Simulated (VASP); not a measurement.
C, 4 atoms in the cell. It takes space group P6_3/mmc (No. 194, hexagonal). Conventional cell: a = 2.396 Å, b = 2.396 Å, c = 6.261 Å, α = 90.00°, β = 90.00°, γ = 120.00°. C (site symmetry -6m2) has 3 C at 1.38 Å within 1.8 Å. Within 1.8 Å of C (site symmetry -6m2) lie 3 C at 1.38 Å. 

```yaml
Program: VASP 6.6.1
Task: single point
Functional: PBEsol
Dispersion: D3(BJ)
Potentials_or_basis: VASP PAW PBE potentials, release 64 (C)
Cutoff: 520 eV
k_mesh: 21 × 21 × 8
Occupations: gaussian, width 0.15 eV
Spin: no spin polarisation
Dipole_correction: no
Further_INCAR_settings: ALGO = Normal; EDIFF = 1e-06; NBANDS = 16
```

Potentials or basis: VASP PAW PBE potentials, release 64 (C).

Run with:

```bash
$ cat potpaw_PBE.64/C/POTCAR > POTCAR
$ mpirun -np 1 vasp_std > vasp.out
```

Hardware: 1 thread of AMD EPYC 7R13 Processor (Zen 3), on a shared host.

Estimate the wall time of this run.

It took 88 s on 1 thread of AMD EPYC 7R13 Processor (Zen 3) (shared host), peak memory 0.18 GiB. Counts: scf iterations 12, k points 240.
